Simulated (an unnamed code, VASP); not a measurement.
GaP: VASP beside the unnamed code

Contents of POSCAR:

```
GaP
1.0
    0.0068131250      2.7252500000      2.7252500000
    2.7252500000      0.0068131250      2.7252500000
    2.7320631250      2.7320631250      0.0000000000
Ga P
1 1
Direct
    0.0000000000      0.0000000000      0.0000000000
    0.7500000000      0.7500000000      0.7500000000
```

File INCAR.step1:

```
SYSTEM = GaP
PREC = Accurate ; ENCUT = 520
ISMEAR = 0 ; SIGMA = 0.05
LREAL = .FALSE. ; LASPH = .TRUE.
NELM = 100 ; NBANDS = 16
GGA = PE ; ALGO = Normal
EDIFF = 1E-4 ; LWAVE = .TRUE.
LCHARG = .FALSE.
```

Contents of INCAR.step2:

```
SYSTEM = GaP
PREC = Accurate ; ENCUT = 520
EDIFF = 1E-6 ; ISMEAR = 0
SIGMA = 0.05 ; LREAL = .FALSE.
LASPH = .TRUE. ; NELM = 100
ALGO = Normal ; ISIF = 2
LWAVE = .FALSE. ; LCHARG = .FALSE.
METAGGA = R2SCAN ; LMIXTAU = .TRUE.
NBANDS = 16 ; ISTART = 1
```

Contents of KPOINTS:

```
regular mesh
0
G
  8 8 8
  0 0 0
```

Input for the unnamed code:

```yaml
crystal:
  lattice:
    - [0.006813125, 2.72525, 2.72525]
    - [2.72525, 0.006813125, 2.72525]
    - [2.732063125, 2.732063125, 0.0]
  atoms:
    - { symbol: Ga, position: [0.0, 0.0, 0.0] }
    - { symbol: P, position: [0.75, 0.75, 0.75] }
basis:
  ecutwfc: 500
kpoints:
  mp_grid: { grid: [8, 8, 8] }
hamiltonian:
  xc: r2scan
scf:
  occupations: { method: gaussian, width: 0.05 }
output:
  forces: true
  stress: true
  eigenvalues: true
```

Change from the starting cell: strain +0.0050 x Voigt [0, 0, 0, 0, 0, 1], atoms carried along.

Alike in both runs: task single point; functional r2SCAN; k mesh 8 × 8 × 8; occupations gaussian, width 0.05 eV; no spin polarisation.

|  | VASP | unnamed code |
| --- | --- | --- |
| version | VASP 6.6.1 | unnamed code |
| potentials or method | VASP PAW PBE potentials, release 64 (Ga_d, P) | scalar-relativistic, plane waves, PAW |
| plane-wave cutoff (eV) | 520 | 500 |
| valence electrons in the cell | 18 | 18 |

The unnamed code gave:

* gap on the k mesh at the Fermi level (eV): 1.89
* least direct gap on the mesh (eV): 2.36
* pressure (GPa): 0.0
* traceless stress, the component that is largest in VASP (GPa): -0.47
* rms of the force components (eV/Å): 0.021

Problem. Which values does VASP return?

Solution. gap on the k mesh at the Fermi level (eV): 1.89; least direct gap on the mesh (eV): 2.33; pressure (GPa): 0.0; traceless stress, the component that is largest in VASP (GPa): -0.48; rms of the force components (eV/Å): 0.021.

VASP's potentials were made for PBE, not for r2SCAN. Atom by atom the forces differ by 0.000 eV/Å (rms over components). With one functional, cell and mesh, what is left measures potentials, basis and numerics.

Time and hardware:

|  | VASP | unnamed code |
| --- | --- | --- |
| wall time | not given | 11 s |
| run on | 1 core | 1 thread |
| processor | Intel Xeon 6975P-C (Granite Rapids) | Arm Neoverse V2 |
| launch command | `mpirun -np 1 vasp_std > vasp.out` | `dft run input.yaml --threads 1 --pin off --max-ram 2560MiB --backend cpu --events-out ev --progress --plain --runs-dir out` |

Each run was timed once on a shared host, so it is rough. A time includes anything else that the run computed. The unnamed code was a development build. These times show the scale of the cost.
